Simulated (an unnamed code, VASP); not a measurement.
## One calculation of P, two programs

```
P
1.0
     3.14241    0.00000    0.00000
     0.00000   33.28996    0.00000
     0.00000    0.00000    4.42750
P
4
Direct
  0.00000 0.96814 0.58217
  0.00000 0.03186 0.41783
  0.50000 0.03186 0.08217
  0.50000 0.96814 0.91783
```

Change from the starting cell: equal strain along all axes, cell held, atoms relaxed: -4.5 %.

Alike in both runs: functional r2SCAN; k mesh 8 × 1 × 6; occupations gaussian, width 0.02 eV; no spin polarisation.

The unnamed code relaxed the structure, and its values are those at the end. VASP's run is a single point on that final structure, the one shown.

|  | VASP | unnamed code |
| --- | --- | --- |
| version | VASP 6.6.1 | unnamed code |
| potentials or method | VASP PAW PBE potentials, release 64 (P) | scalar-relativistic, plane waves, PAW |
| plane-wave cutoff (eV) | 520 | 500 |
| valence electrons in the cell | 20 | 20 |

```csv
,VASP,unnamed code,unnamed code less VASP
gap on the k mesh at the Fermi level (eV),0.61,0.58,-0.032
least direct gap on the mesh (eV),0.62,0.59,-0.029
rms of the force components (eV/Å),0.072,0.005,-0.0673
```

VASP's potentials were made for PBE, not for r2SCAN. With one functional, cell and mesh, what is left measures potentials, basis and numerics. The unnamed code's warnings: stress scf threshold loose.

Time and hardware:

|  | unnamed code | VASP |
| --- | --- | --- |
| wall time | 90 s | not given |
| run on | 1 thread | 1 core |
| processor | Arm Neoverse V2 | AMD EPYC 7R13 (Zen 3) |
| launch command | `dft run input.yaml --threads 1 --pin off --max-ram 2560MiB --backend cpu --events-out ev --progress --plain --runs-dir out` | `mpirun -np 1 vasp_std > vasp.out` |

Each run was timed once on a shared host, so it is rough. The unnamed code's time covers its whole relaxation, of 4 steps. The unnamed code was a development build.
